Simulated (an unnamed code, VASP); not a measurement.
## Two plane-wave programs on BiCl3O

```
CELL_PARAMETERS angstrom
5.38460 0.00000 0.00000
0.00000 5.38460 0.00000
0.00000 0.00000 5.38460
ATOMIC_POSITIONS crystal
Bi 0.50000 0.50000 0.50000
Cl 0.00000 0.50000 0.50000
Cl 0.50000 0.00000 0.50000
Cl 0.50000 0.50000 0.00000
O 0.00000 0.00000 0.00000
```

Change from the starting cell: species swapped into the CeBPd3 type (Pm-3m, No. 221).

Alike in both runs: functional PBE; k mesh 4 × 4 × 4; occupations gaussian, width 0.1 eV; no spin polarisation.

The unnamed code relaxed the structure, and its values are those at the end. VASP's run is a single point on that final structure, the one shown.

```csv
,VASP,unnamed code
version,VASP 6.6.1,unnamed code
potentials or method,"VASP PAW PBE potentials, release 64 (Bi_d, Cl, O)","scalar-relativistic, plane waves, PAW"
plane-wave cutoff (eV),520,420
valence electrons in the cell,42,42
```

```csv
,VASP,unnamed code,unnamed code less VASP
gap on the k mesh at the Fermi level (eV),none,none,-
pressure (GPa),0.2,0.3,+0.09
```

A gap of «none» marks a metal or a gap that the smearing closes.

Spin-orbit coupling is off throughout.

Run times:

- unnamed code: 11 s of wall time on 1 thread of an Intel Xeon 6975P-C (Granite Rapids), started by `dft run input.yaml --threads 1 --pin off --max-ram 2048MiB --backend cpu --events-out ev --progress --plain --runs-dir out`.

Each run was timed once on a host shared with other jobs, which can slow it. The unnamed code's time covers its whole relaxation, of 7 steps. The unnamed code was a development build. These times show the scale of the cost.
